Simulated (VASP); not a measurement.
# NCl4O (P1) in VASP: single point with r2SCAN

Aim: the single point of NCl4O with r2SCAN.

Program: VASP 6.6.1. These are calculated values, not measurements. Logs are shortened: lines on timing, memory, paths and dates and some standing lists are left out, and cuts for length are marked.

**1. The cell of the first run**

The typed cell holds 6 atoms: a = 8.131 Å, b = 8.134 Å, c = 3.985 Å, α = 90.09°, β = 90.17°, γ = 89.88°.

**2. Single point, r2SCAN**

The input, POSCAR:

```
NCl4O
1.0
    8.1311140000      0.0000000000      0.0000000000
    0.0170320000      8.1340410000      0.0000000000
   -0.0118260000     -0.0062370000      3.9849920000
O Cl N
1 4 1
Direct
    0.0000000000      0.0000000000      0.0000000000
    0.0750000000      0.2680000000      0.0700000000
    0.7410000000      0.0710000000      0.0620000000
    0.2660000000      0.9380000000      0.0610000000
    0.9340000000      0.7400000000      0.0600000000
    0.0130000000      0.0030000000      0.6110000000
```

The input, INCAR.step1:

```
SYSTEM = NCl4O
  PREC = Accurate
  ENCUT = 660
  ISMEAR = 0
  SIGMA = 0.146
  LREAL = .False.
  LASPH = .True.
  NELM = 120
  NBANDS = 28
  GGA = PE
  ALGO = Normal
  EDIFF = 1E-5
  LWAVE = .True.
  LCHARG = .False.
  GGA_COMPAT = .False.
```

The input, INCAR.step2:

```
SYSTEM = NCl4O
  PREC = Accurate
  ENCUT = 660
  EDIFF = 1E-6
  ISMEAR = 0
  SIGMA = 0.146
  LREAL = .False.
  LASPH = .True.
  NELM = 120
  ALGO = Normal
  ISIF = 2
  LWAVE = .False.
  LCHARG = .True.
  METAGGA = R2SCAN
  LMIXTAU = .True.
  LELF = .True.
  LVHAR = .True.
  NBANDS = 28
  ISTART = 1
  GGA_COMPAT = .False.
```

The input, KPOINTS:

```
Automatic mesh
0
Gamma
  3 3 5
  0.5 0.5 0.5
```

Potentials or basis: VASP PAW PBE potentials, release 64 (O, Cl, N).

The run is started by

```console
$ cat potpaw_PBE.64/O/POTCAR potpaw_PBE.64/Cl/POTCAR potpaw_PBE.64/N/POTCAR > POTCAR
$ cp INCAR.step1 INCAR
$ mpirun -np 1 vasp_std > vasp.out
$ cp INCAR.step2 INCAR
$ mpirun -np 1 vasp_std > vasp.out
```

OUTCAR:

```text
SYSTEM = NCl4O
   PREC = Accurate
   ENCUT = 660
   EDIFF = 1E-6
   ISMEAR = 0
   LREAL = .False.
   LASPH = .True.
   NELM = 120
   ISIF = 2
   METAGGA = R2SCAN
   ISTART = 1

 ion  position               nearest neighbor table
   1  0.000  0.000  0.000-   6 1.55   5 2.20   3 2.20   4 2.23   2 2.28
   2  0.075  0.268  0.070-   1 2.28
   3  0.741  0.071  0.062-   1 2.20
   4  0.266  0.938  0.061-   1 2.23
   5  0.934  0.740  0.060-   1 2.20
   6  0.013  0.003  0.611-   1 1.55

  LATTYP: Found a triclinic cell.
 ALAT       =     3.9850144284
 B/A-ratio  =     2.8554354811
 C/A-ratio  =     2.0404227252
 COS(alpha) =     0.0005817759
 COS(beta)  =     0.0029676179
 COS(gamma) =     0.6992953218

  Lattice vectors:

 A1 = (  -0.0118260000,  -0.0062370000,   3.9849920000)
 A2 = (  -0.0066200000,   8.1215670000,   7.9699840000)
 A3 = (  -8.1311140000,   0.0000000000,   0.0000000000)

Analysis of symmetry for initial positions (statically):
=====================================================================
 Subroutine PRICEL returns:
 Original cell was already a primitive cell.

 Routine SETGRP: Setting up the symmetry group for a
 triclinic supercell.

 Subroutine GETGRP returns: Found  1 space group operations
 (whereof  1 operations were pure point group operations)
 out of a pool of  2 trial point group operations.

The static configuration has the point symmetry C_1 .

Analysis of symmetry for dynamics (positions and initial velocities):
=====================================================================
 Subroutine PRICEL returns:
 Original cell was already a primitive cell.

 Routine SETGRP: Setting up the symmetry group for a
 triclinic supercell.

 Subroutine GETGRP returns: Found  1 space group operations
 (whereof  1 operations were pure point group operations)
 out of a pool of  2 trial point group operations.

The dynamic configuration has the point symmetry C_1 .

 Subroutine INISYM returns: Found  1 space group operations
 (whereof  1 operations are pure point group operations),
 and found     1 'primitive' translations

----------------------------------------------------------------------------------------

                                     Primitive cell

  volume of cell :     263.5626

  direct lattice vectors                    reciprocal lattice vectors
     8.131114000  0.000000000  0.000000000     0.122984378 -0.000257519  0.000364570
     0.017032000  8.134041000  0.000000000     0.000000000  0.122940123  0.000192416
    -0.011826000 -0.006237000  3.984992000     0.000000000  0.000000000  0.250941533

  length of vectors
     8.131114000  8.134058832  3.985014428     0.122985188  0.122940273  0.250941533

  position of ions in fractional coordinates (direct lattice)
     0.000000000  0.000000000  0.000000000
     0.075000000  0.268000000  0.070000000
     0.741000000  0.071000000  0.062000000
     0.266000000  0.938000000  0.061000000
     0.934000000  0.740000000  0.060000000
     0.013000000  0.003000000  0.611000000

  ion indices of the primitive-cell ions
   primitive index   ion index
                 1           1
                 2           2
                 3           3
                 4           4
                 5           5
                 6           6

----------------------------------------------------------------------------------------

 KPOINTS: Automatic mesh

Automatic generation of k-mesh.
 Grid dimensions read from file:
 generate k-points for:    3    3    5

 Generating k-lattice:

  Cartesian coordinates                     Fractional coordinates (reciprocal lattice)
     0.040994793 -0.000085840  0.000121523     0.333333333 -0.000000000 -0.000000000
     0.000000000  0.040980041  0.000064139     0.000000000  0.333333333 -0.000000000
     0.000000000  0.000000000  0.050188307     0.000000000  0.000000000  0.200000000

  Length of vectors
     0.040995063  0.040980091  0.050188307

  Shift w.r.t. Gamma in fractional coordinates (k-lattice)
     0.500000000  0.500000000  0.500000000

 Subroutine IBZKPT returns following result:
 ===========================================

 Found     23 irreducible k-points:

 Following reciprocal coordinates:
            Coordinates               Weight
  0.166667  0.166667  0.100000      2.000000
  0.500000  0.166667  0.100000      2.000000
 -0.166667  0.166667  0.100000      2.000000
  0.166667  0.500000  0.100000      2.000000
  0.500000  0.500000  0.100000      2.000000
 -0.166667  0.500000  0.100000      2.000000
[... 15 lines left out ...]
  0.166667  0.500000  0.500000      2.000000
  0.500000  0.500000  0.500000      1.000000
   k-points           NKPTS =     23   k-points in BZ     NKDIM =     23   number of bands    NBANDS=     28
   number of dos      NEDOS =    301   number of ions     NIONS =      6
   total plane-waves  NPLWV = 176400
   dimension x,y,z NGX =    70 NGY =   70 NGZ =   36
   dimension x,y,z NGXF=   140 NGYF=  140 NGZF=   72
   ions per type =               1   4   1
   NGX,Y,Z   is equivalent  to a cutoff of  14.31, 14.31, 15.02 a.u.
   NGXF,Y,Z  is equivalent  to a cutoff of  28.62, 28.61, 30.04 a.u.
 SYSTEM =  NCl4O
   PREC   = accura    normal or accurate (medium, high low for compatibility)
   ISTART =      1    job   : 0-new  1-cont  2-samecut
   ICHARG =      0    charge: 1-file 2-atom 10-const
   ISPIN  =      1    spin polarized calculation?
   LNONCOLLINEAR =      F non collinear calculations
   LSORBIT =      F    spin-orbit coupling
   LASPH  =      T    aspherical Exc in radial PAW
   ENCUT  =  660.0 eV  48.51 Ry    6.96 a.u.  17.03 17.04  8.35*2*pi/ulx,y,z
   NELM   =    120;   NELMIN=  2; NELMDL=  0     # of ELM steps
   EDIFF  = 0.1E-05   stopping-criterion for ELM
   LREAL  =      F    real-space projection
   EDIFFG = 0.1E-04   stopping-criterion for IOM
   NSW    =      0    number of steps for IOM
   IBRION =     -1    ionic relax: 0-MD 1-quasi-New 2-CG
   NFREE  =      0    steps in history (QN), initial steepest desc. (CG)
   ISIF   =      2    stress and relaxation
   ISYM   =      2    0-nonsym 1-usesym 2-fastsym
   POTIM  = 0.5000    time-step for ionic-motion
   TEBEG  =    0.0;   TEEND  =   0.0 temperature during run
   PSTRESS=    0.0 pullay stress
   NELECT =      39.0000    total number of electrons
   NUPDOWN=      -1.0000    fix difference up-down
   EMIN   =  10.00;   EMAX   =-10.00  energy-range for DOS
   EFERMI =   0.00;   METHOD = LEGACY
   ISMEAR =     0;   SIGMA  =   0.15  broadening in eV -4-tet -1-fermi 0-gaus
   EFERMI_NEDOS =   21; number of points for ismear=-14 and -15
   IALGO  =     38    algorithm
   IMIX   =      4    mixing-type and parameters
     AMIX     =   0.40;   BMIX     =  1.00
     AMIX_MAG =   1.60;   BMIX_MAG =  1.00
  volume/ion in A,a.u.               =      43.93       296.43
  Fermi-wavevector in a.u.,A,eV,Ry     =   0.865901  1.636316 10.201446  0.749785
  Thomas-Fermi vector in A             =   1.984212
   LORBIT       =      0    0 simple, 1 ext, 2 COOP (PROOUT), +10 PAW based schemes
   METAGGA = R2SCAN    functional components
   LHFCALC =     F    Hartree Fock is set to
   AEXX    =    0.0000 exact exchange contribution
   IVDW    =     0    specifies the selected vdW correction
   LEPSILON=     F    determine dielectric tensor
   LRPA    =     F    only Hartree local field effects (RPA)
 non-spin polarized calculation
 Gauss-broadening in eV      SIGMA  =   0.15
  energy-cutoff  :      660.00
  volume of cell :      263.56
 maximum number of plane-waves:     10195
 NGX is ok and might be reduce to    70

 number of electron      39.0000002 magnetization

 Free energy of the ion-electron system (eV)
  ---------------------------------------------------
  ext. energy  EPLUGINS =         0.00000000
  ---------------------------------------------------
  free energy    TOTEN  =       -29.87213224 eV

  energy without entropy =      -29.67348484  energy(sigma->0) =      -29.77280854

 E-fermi :  -4.3978     XC(G=0):  -5.2940

 val. band max:       -4.3988270431   @ k =  -0.1667  -0.1667   0.1000
 cond. band min:      -4.3976456112   @ k =  -0.1667   0.5000   0.1000
 fundamental gap:      0.0011814319
 Fermi energy:        -4.3977953749

 k-point     1 :       0.1667    0.1667    0.1000
  band No.  band energies     occupation
      1     -26.4208      2.00000
      2     -18.5210      2.00000
      3     -18.4351      2.00000
      4     -18.3182      2.00000
      5     -17.9772      2.00000
      6     -16.9373      2.00000
[... 20 lines left out ...]
     27       4.8613      0.00000
     28       5.7390      0.00000

 k-point     2 :       0.5000    0.1667    0.1000
  band No.  band energies     occupation
      1     -26.4207      2.00000
      2     -18.5412      2.00000
      3     -18.4360      2.00000
      4     -18.3051      2.00000
      5     -17.9665      2.00000
      6     -16.9361      2.00000
[... 20 lines left out ...]
     27       4.9526      0.00000
     28       5.6502      0.00000

 k-point     3 :      -0.1667    0.1667    0.1000
  band No.  band energies     occupation
      1     -26.4208      2.00000
      2     -18.5226      2.00000
      3     -18.4349      2.00000
      4     -18.3162      2.00000
      5     -17.9773      2.00000
      6     -16.9378      2.00000
[... 20 lines left out ...]
     27       4.8483      0.00000
     28       5.7482      0.00000

 k-point     4 :       0.1667    0.5000    0.1000
  band No.  band energies     occupation
      1     -26.4208      2.00000
      2     -18.5228      2.00000
      3     -18.4505      2.00000
      4     -18.3140      2.00000
      5     -17.9621      2.00000
      6     -16.9359      2.00000
[... 20 lines left out ...]
     27       4.9752      0.00000
     28       5.6538      0.00000

 k-point     5 :       0.5000    0.5000    0.1000
  band No.  band energies     occupation
      1     -26.4207      2.00000
      2     -18.5424      2.00000
      3     -18.4522      2.00000
      4     -18.3000      2.00000
      5     -17.9521      2.00000
      6     -16.9347      2.00000
[... 20 lines left out ...]
     27       4.3844      0.00000
     28       4.9733      0.00000

 k-point     6 :      -0.1667    0.5000    0.1000
  band No.  band energies     occupation
      1     -26.4208      2.00000
      2     -18.5245      2.00000
      3     -18.4499      2.00000
      4     -18.3122      2.00000
      5     -17.9622      2.00000
      6     -16.9364      2.00000
[... 432 lines left out ...]
      5     -17.9056      2.00000
      6     -17.3964      2.00000
[... 20 lines left out ...]
     27       5.8455      0.00000
     28       5.9710      0.00000

 k-point    21 :      -0.1667    0.1667    0.5000
  band No.  band energies     occupation
      1     -26.3110      2.00000
      2     -18.6658      2.00000
      3     -18.4286      2.00000
      4     -18.3324      2.00000
      5     -17.9171      2.00000
      6     -17.4026      2.00000
[... 20 lines left out ...]
     27       5.5809      0.00000
     28       5.9340      0.00000

 k-point    22 :       0.1667    0.5000    0.5000
  band No.  band energies     occupation
      1     -26.3110      2.00000
      2     -18.6612      2.00000
      3     -18.4285      2.00000
      4     -18.3528      2.00000
      5     -17.9049      2.00000
      6     -17.3956      2.00000
[... 20 lines left out ...]
     27       5.8173      0.00000
     28       5.9688      0.00000

 k-point    23 :       0.5000    0.5000    0.5000
  band No.  band energies     occupation
      1     -26.3110      2.00000
      2     -18.6559      2.00000
      3     -18.4479      2.00000
      4     -18.3523      2.00000
      5     -17.8933      2.00000
      6     -17.3897      2.00000
[... 20 lines left out ...]
     27       5.6353      0.00000
     28       5.9727      0.00000

------------------------ aborting loop because EDIFF is reached ----------------------------------------

  FORCE on cell =-STRESS in cart. coord.  units (eV):
  Direction    XX          YY          ZZ          XY          YZ          ZX
  --------------------------------------------------------------------------------------
  -------------------------------------------------------------------------------------
  Total       -1.3045279     -1.1790909     -7.8206797     -0.0153776      0.1250442      0.4153480
  in kB       -7.9301259     -7.1676040    -47.5413181     -0.0934790      0.7601339      2.5248692
  external PRESSURE =     -20.8796827 kB  Pullay stress =       0.0000000 kB

 VOLUME and BASIS-vectors are now :
 -----------------------------------------------------------------------------
  energy-cutoff  :      660.00
  volume of cell :      263.56
      direct lattice vectors                 reciprocal lattice vectors
     8.131114000  0.000000000  0.000000000     0.122984378 -0.000257519  0.000364570
     0.017032000  8.134041000  0.000000000     0.000000000  0.122940123  0.000192416
    -0.011826000 -0.006237000  3.984992000     0.000000000  0.000000000  0.250941533

 POSITION                                       TOTAL-FORCE (eV/Angst)
 -----------------------------------------------------------------------------------
      0.00000      0.00000      0.00000        -0.139268     -0.037788     -5.154933
      0.61357      2.17949      0.27895        -0.073839     -0.069756     -0.023697
      6.02563      0.57713      0.24707         0.293562     -0.087270     -0.059219
      2.17813      7.62935      0.24308        -0.002928      0.017938     -0.133859
      7.60635      6.01882      0.23910         0.081166      0.146590      0.000037
      0.09853      0.02059      2.43483        -0.158693      0.030286      5.371671
 -----------------------------------------------------------------------------------
    total drift:                                0.000095     -0.000049      0.002198

  FREE ENERGIE OF THE ION-ELECTRON SYSTEM (eV)
  ---------------------------------------------------
  free  energy   TOTEN  =       -29.8721322435 eV

  energy  without entropy=      -29.6734848381  energy(sigma->0) =      -29.77280854
```

It took 40 min on 1 thread of Intel Xeon 8259CL, shared host; peak memory 0.58 GiB.

What came out:

* Free energy: -29.8721 eV
* Pressure: -2.1 GPa
* Largest force: 5.374 eV/Å
* Band gap on the k mesh: zero (an odd number of electrons rules out a gap without spin polarisation)

Forces on the atoms (eV/Å):
```
O   -0.139 -0.038 -5.155
Cl  -0.074 -0.070 -0.024
Cl   0.294 -0.087 -0.059
Cl  -0.003  0.018 -0.134
Cl   0.081  0.147  0.000
N   -0.159  0.030  5.372
```

Levels at points of the mesh, in eV from the Fermi level:
```csv
k point,band 17,band 18,band 19,band 20,band 21,band 22
"(0.50, 0.50, 0.50)",-0.81,-0.53,-0.03,0.00,0.01,1.15
```

Caveat: the PAW data sets were made with another functional, which shifts forces and pressure a little; an odd number of electrons without spin polarisation forces a metal; a magnetic or distorted state may lie lower.
